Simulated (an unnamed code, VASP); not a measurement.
## One calculation of Li3SiN2, two programs

```
Li Si N
1.0
     3.20249    0.00000    0.00000
     0.00000    3.20249    0.00000
     0.00000    0.00000    5.06833
Li Si N
3 1 2
Direct
  0.50000 0.00000 0.00856
  0.00000 0.50000 0.00856
  0.00000 0.00000 0.35833
  0.50000 0.50000 0.61143
  0.50000 0.50000 0.27556
  0.00000 0.00000 0.73757
```

Change from the starting cell: species swapped into the Zr2P3S type (P4mm, No. 99).

Alike in both runs: functional PBE; k mesh 12 × 12 × 8; occupations gaussian, width 0.1 eV; no spin polarisation.

The unnamed code relaxed the structure, and its values are those at the end. VASP's run is a single point on that final structure, the one shown.

|  | VASP | unnamed code |
| --- | --- | --- |
| version | VASP 6.6.1 | unnamed code |
| potentials or method | VASP PAW PBE potentials, release 64 (Li_sv, Si, N) | scalar-relativistic, plane waves, PAW |
| plane-wave cutoff (eV) | 520 | 420 |
| valence electrons in the cell | 23 | 23 |

The unnamed code gave:

* gap on the k mesh at the Fermi level (eV): none
* rms of the force components (eV/Å): 0.002

Q: What did VASP give for the same quantities?

A: gap on the k mesh at the Fermi level (eV): none; rms of the force components (eV/Å): 0.010.

A gap of «none» marks a metal or a gap that the smearing closes. The functional is the same, so the differences come from potentials, cutoffs and numerics.

Noted on VASP's run: the cutoff is under 1.25 times that of the potentials, so the pressure is a little rough.

Cost of the runs:

|  | unnamed code | VASP |
| --- | --- | --- |
| wall time | 61 s | not given |
| run on | 1 thread | 1 core |
| processor | Arm Neoverse V1 | AMD EPYC 9R45 (Zen 5) |
| launch command | `dft run input.yaml --threads 1 --pin off --max-ram 2560MiB --backend cpu --events-out ev --progress --plain --runs-dir out` | `mpirun -np 1 vasp_std > vasp.out` |

Each time is that of a single run on a host shared with other jobs, which can slow it. The unnamed code's time covers its whole relaxation, of 4 steps. The unnamed code was a development build.
